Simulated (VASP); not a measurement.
# ScAl3N4 (P-43m) in VASP: elastic constants with PBE

Aim: the elastic constants of ScAl3N4 with PBE.

Everything below comes from runs of VASP 6.6.1. Logs are shortened: lines on timing, memory, paths and dates and some standing lists are left out, and cuts for length are marked.

## (1) The cell of the first run

The structure is cubic, space group P-43m (No. 215). The conventional cell has a = 4.529 Å, b = 4.529 Å, c = 4.529 Å, α = 90.00°, β = 90.00°, γ = 90.00°. Sc (site symmetry -43m) has 4 N at 2.06 Å within 2.7 Å. Al (site symmetry -42m) has 4 N at 1.93 Å within 2.6 Å. N (site symmetry 3m) has 3 Al at 1.93 Å and 1 Sc at 2.06 Å within 2.6 Å.

## (2) Elastic constants, PBE

INCAR reads:

```
PREC = Accurate ; ENCUT = 600
EDIFF = 1E-8 ; ISMEAR = 0
SIGMA = 0.01 ; LREAL = F
LASPH = T ; NELM = 80
ALGO = Normal ; ISIF = 3
LWAVE = F ; LCHARG = T
GGA = PE ; NBANDS = 30
IBRION = 6 ; NFREE = 2
POTIM = 0.015 ; NSW = 1
```

KPOINTS reads:

```
Automatic mesh
0
Gamma
  6 6 6
```

POSCAR reads:

```
ScAl3N4
1.0
    4.5287969252      0.0000000000      0.0000000000
    0.0000000000      4.5287969252      0.0000000000
    0.0000000000      0.0000000000      4.5287969252
Sc Al N
1 3 4
Direct
    0.0000000000      0.0000000000      0.0000000000
    0.5000000000      0.5000000000      0.0000000000
    0.5000000000      0.0000000000      0.5000000000
    0.0000000000      0.5000000000      0.5000000000
    0.7372804808      0.7372804808      0.2627195192
    0.7372804808      0.2627195192      0.7372804808
    0.2627195192      0.7372804808      0.7372804808
    0.2627195192      0.2627195192      0.2627195192
```

Potentials or basis: VASP PAW PBE potentials, release 64 (Sc_sv, Al, N).

Started as:

```
cat potpaw_PBE.64/Sc_sv/POTCAR potpaw_PBE.64/Al/POTCAR potpaw_PBE.64/N/POTCAR > POTCAR
mpirun -np 1 vasp_std > vasp.out
```

OUTCAR:

```text
PREC = Accurate
   ENCUT = 600
   EDIFF = 1E-8
   ISMEAR = 0
   LREAL = F
   LASPH = T
   NELM = 80
   ISIF = 3
   GGA = PE
   IBRION = 6
   NFREE = 2
   POTIM = 0.015
   NSW = 1

 ion  position               nearest neighbor table
   1  0.000  0.000  0.000-   5 2.06   6 2.06   7 2.06   8 2.06   3 3.20   4 3.20   2 3.20   3 3.20
                             4 3.20   2 3.20   4 3.20   4 3.20   2 3.20   3 3.20   3 3.20   2 3.20
   2  0.500  0.500  0.000-   5 1.93   6 1.93   7 1.93   8 1.93   3 3.20   4 3.20   1 3.20   3 3.20
                             4 3.20   1 3.20   3 3.20   3 3.20   1 3.20   4 3.20   4 3.20   1 3.20
   3  0.500  0.000  0.500-   5 1.93   6 1.93   7 1.93   8 1.93   2 3.20   4 3.20   1 3.20   1 3.20
                             2 3.20   2 3.20   4 3.20   2 3.20   1 3.20   4 3.20   1 3.20   4 3.20
   4  0.000  0.500  0.500-   5 1.93   6 1.93   7 1.93   8 1.93   2 3.20   3 3.20   1 3.20   1 3.20
                             2 3.20   1 3.20   3 3.20   1 3.20   2 3.20   3 3.20   2 3.20   3 3.20
   5  0.737  0.737  0.263-   2 1.93   3 1.93   4 1.93   1 2.06
   6  0.737  0.263  0.737-   2 1.93   3 1.93   4 1.93   1 2.06
   7  0.263  0.737  0.737-   2 1.93   3 1.93   4 1.93   1 2.06
   8  0.263  0.263  0.263-   2 1.93   3 1.93   4 1.93   1 2.06

  LATTYP: Found a simple cubic cell.
 ALAT       =     4.5287969252

  Lattice vectors:

 A1 = (   4.5287969252,   0.0000000000,   0.0000000000)
 A2 = (   0.0000000000,   4.5287969252,   0.0000000000)
 A3 = (   0.0000000000,   0.0000000000,   4.5287969252)

Analysis of symmetry for initial positions (statically):
=====================================================================
 Subroutine PRICEL returns:
 Original cell was already a primitive cell.

 Routine SETGRP: Setting up the symmetry group for a
 simple cubic supercell.

 Subroutine GETGRP returns: Found 24 space group operations
 (whereof 24 operations were pure point group operations)
 out of a pool of 48 trial point group operations.

The static configuration has the point symmetry T_d .

Analysis of symmetry for dynamics (positions and initial velocities):
=====================================================================
 Subroutine PRICEL returns:
 Original cell was already a primitive cell.

 Routine SETGRP: Setting up the symmetry group for a
 simple cubic supercell.

 Subroutine GETGRP returns: Found 24 space group operations
 (whereof 24 operations were pure point group operations)
 out of a pool of 48 trial point group operations.

The dynamic configuration has the point symmetry T_d .

 Subroutine INISYM returns: Found 24 space group operations
 (whereof 24 operations are pure point group operations),
 and found     1 'primitive' translations

----------------------------------------------------------------------------------------

                                     Primitive cell

  volume of cell :      92.8856

  direct lattice vectors                    reciprocal lattice vectors
     4.528796925  0.000000000  0.000000000     0.220809194  0.000000000  0.000000000
     0.000000000  4.528796925  0.000000000     0.000000000  0.220809194  0.000000000
     0.000000000  0.000000000  4.528796925     0.000000000  0.000000000  0.220809194

  length of vectors
     4.528796925  4.528796925  4.528796925     0.220809194  0.220809194  0.220809194

  position of ions in fractional coordinates (direct lattice)
[... 142 lines left out ...]
  -------------------------------------------------------------------------------------
  Total       -0.0129766     -0.0129766     -0.0129766     -0.0000000     -0.0000000      0.0000000
  in kB       -0.2238329     -0.2238329     -0.2238329     -0.0000000     -0.0000000      0.0000000
  external PRESSURE =      -0.2238329 kB  Pullay stress =       0.0000000 kB
[... 107 lines left out ...]
  FREE ENERGIE OF THE ION-ELECTRON SYSTEM (eV)
  ---------------------------------------------------
  free  energy   TOTEN  =       -61.6630538982 eV

  energy  without entropy=      -61.6630538982  energy(sigma->0) =      -61.66305390

[... ionic steps 4 to 18 ...]

--------------------------------------- Ionic step       19  -------------------------------------------

 number of electron      40.0000014 magnetization

------------------------ aborting loop because EDIFF is reached ----------------------------------------
[... 79 lines left out ...]
--------------------------------------- Ionic step       21  -------------------------------------------

 number of electron      40.0000014 magnetization

 Free energy of the ion-electron system (eV)
  ---------------------------------------------------
  ext. energy  EPLUGINS =         0.00000000
  ---------------------------------------------------
  free energy    TOTEN  =       -61.67723743 eV

  energy without entropy =      -61.67723743  energy(sigma->0) =      -61.67723743

 E-fermi :   4.9741     XC(G=0): -10.7229

 val. band max:        4.8290805582   @ k =   0.0000   0.5000   0.0000
 cond. band min:       8.0597917815   @ k =   0.0000   0.0000   0.0000
 fundamental gap:      3.2307112233
 Fermi energy:         4.9741071924

 k-point     1 :       0.0000    0.0000    0.0000
  band No.  band energies     occupation
      1     -41.8578      2.00000
      2     -20.6487      2.00000
      3     -20.6481      2.00000
      4     -20.6450      2.00000
      5      -9.3238      2.00000
      6      -7.0576      2.00000
[... 781 lines left out ...]
     29      13.4249      0.00000
     30      14.7998      0.00000

 [... further k-points ...]

------------------------ aborting loop because EDIFF is reached ----------------------------------------

  FORCE on cell =-STRESS in cart. coord.  units (eV):
  Direction    XX          YY          ZZ          XY          YZ          ZX
  --------------------------------------------------------------------------------------
  -------------------------------------------------------------------------------------
  Total       -0.0362236     -0.0232622     -0.0232622      0.0230429      0.1175836     -0.0230429
  in kB       -0.6248185     -0.4012476     -0.4012476      0.3974658      2.0281902     -0.3974657
  external PRESSURE =      -0.4757713 kB  Pullay stress =       0.0000000 kB
[... 23 lines left out ...]
  FREE ENERGIE OF THE ION-ELECTRON SYSTEM (eV)
  ---------------------------------------------------
  free  energy   TOTEN  =       -61.6772374293 eV

  energy  without entropy=      -61.6772374293  energy(sigma->0) =      -61.67723743

 INTERNAL STRAIN TENSORS FROM STRAINED CELLS
 ============================================

 INTERNAL STRAIN TENSOR FOR ION    1 for displacements in x,y,z  (eV/Angst):
          X           Y           Z          XY          YZ          ZX
  --------------------------------------------------------------------------------
  x     0.00000     0.00000    -0.00000     0.00000    14.41761    -0.00000
  y     0.00000     0.00000     0.00000     0.00000     0.00000    14.41711
  z    -0.00000    -0.00000     0.00000    14.41729     0.00000     0.00000

 INTERNAL STRAIN TENSORS FROM DISPLACED ATOMS
 ============================================

 INTERNAL STRAIN TENSOR FOR ION    1 for displacements in x,y,z  (eV/Angst):
          X           Y           Z          XY          YZ          ZX
  --------------------------------------------------------------------------------
  x    -0.00000    -0.00000    -0.00000     0.00000    14.42482    -0.00000
  y    -0.00000    -0.00000    -0.00000    -0.00000     0.00000    14.42482
  z    -0.00000    -0.00000    -0.00000    14.42482     0.00000     0.00000

 INTERNAL STRAIN TENSOR FOR ION    8 for displacements in x,y,z  (eV/Angst):
          X           Y           Z          XY          YZ          ZX
  --------------------------------------------------------------------------------
  x    -1.51644    -1.04247    -1.04247     1.59277    -7.86618     1.59277
  y    -1.04247    -1.51644    -1.04247     1.59277     1.59277    -7.86618
  z    -1.04247    -1.04247    -1.51644    -7.86618     1.59277     1.59277

 Eigenvectors and eigenvalues of the dynamical matrix
 ----------------------------------------------------

   1 f  =   21.016973 THz   132.053536 2PiTHz  701.050761 cm-1    86.919177 meV
             X         Y         Z           dx          dy          dz
      0.000000  0.000000  0.000000    -0.000000   -0.000000   -0.000000
      2.264398  2.264398  0.000000    -0.000000   -0.000000   -0.000000
      2.264398  0.000000  2.264398     0.000000   -0.000000    0.000000
      0.000000  2.264398  2.264398     0.000000   -0.000000    0.000000
      3.338994  3.338994  1.189803    -0.288675   -0.288675    0.288675
      3.338994  1.189803  3.338994    -0.288675    0.288675   -0.288675
      1.189803  3.338994  3.338994     0.288675   -0.288675   -0.288675
      1.189803  1.189803  1.189803     0.288675    0.288675    0.288675
[... 243 lines left out ...]
  24 f/i=    0.001714 THz     0.010766 2PiTHz    0.057157 cm-1     0.007087 meV
             X         Y         Z           dx          dy          dz
      0.000000  0.000000  0.000000     0.368641    0.323672    0.079771
      2.264398  2.264398  0.000000     0.285673    0.250824    0.061834
      2.264398  0.000000  2.264398     0.285673    0.250893    0.061817
      0.000000  2.264398  2.264398     0.285751    0.250824    0.061817
      3.338994  3.338994  1.189803     0.205766    0.180664    0.044543
      3.338994  1.189803  3.338994     0.205778    0.180681    0.044526
      1.189803  3.338994  3.338994     0.205782    0.180677    0.044528
      1.189803  1.189803  1.189803     0.205763    0.180660    0.044511

--------------------------------------------------------------------------------------------------------

 ELASTIC MODULI CONTR FROM IONIC RELAXATION (kBar)
 Direction    XX          YY          ZZ          XY          YZ          ZX
 --------------------------------------------------------------------------------
 XX         -12.2723    -11.5458    -11.5458     -0.0000      0.0000     -0.0000
 YY         -11.5458    -12.2723    -11.5458     -0.0000     -0.0000     -0.0000
 ZZ         -11.5458    -11.5458    -12.2723     -0.0000     -0.0000     -0.0000
 XY          -0.0000     -0.0000     -0.0000   -504.7165      0.0000     -0.0000
 YZ          -0.0000      0.0000      0.0000      0.0000   -504.7165      0.0000
 ZX          -0.0000     -0.0000     -0.0000      0.0000      0.0000   -504.7165
 --------------------------------------------------------------------------------

 TOTAL ELASTIC MODULI (kBar)
 Direction    XX          YY          ZZ          XY          YZ          ZX
 --------------------------------------------------------------------------------
 XX        2382.8213   1435.8513   1435.8513     -0.0000      0.0000     -0.0000
 YY        1435.8513   2382.8213   1435.8513     -0.0000     -0.0000     -0.0000
 ZZ        1435.8513   1435.8513   2382.8213     -0.0000     -0.0000     -0.0000
 XY          -0.0000     -0.0000     -0.0000   1161.6172      0.0000     -0.0000
 YZ          -0.0000      0.0000      0.0000      0.0000   1161.6172      0.0000
 ZX          -0.0000     -0.0000     -0.0000      0.0000      0.0000   1161.6172
 --------------------------------------------------------------------------------
```

Run time: 49 min. Hardware: 1 thread of Intel Xeon Platinum 8259CL at 2.50GHz (Skylake/Cascade Lake), shared host; peak memory 0.5 GiB.

What came out:

```
Elastic constants C11, C12, C44 : 238, 144, 116 GPa
Voigt bulk modulus              : 175 GPa
Highest phonon frequency at Γ   : 701 cm⁻¹
```

Phonon frequencies in cm⁻¹ (negative: imaginary):
```csv
q point,frequencies
"(0.000, 0.000, 0.000)",0 0 0 268 268 268 330 330 330 499 499 499 570 570 570 585 585 585 598 598 598 644 644 701
```

Elastic tensor in Voigt notation (GPa, in the Cartesian axes of the cell as first typed):
```
238 144 144   0   0   0
144 238 144   0   0   0
144 144 238   0   0   0
  0   0   0 116   0   0
  0   0   0   0 116   0
  0   0   0   0   0 116
```

Clamped-ion elastic tensor (GPa):
```
240 145 145   0   0   0
145 240 145   0   0   0
145 145 240   0   0   0
  0   0   0 167   0   0
  0   0   0   0 167   0
  0   0   0   0   0 167
```
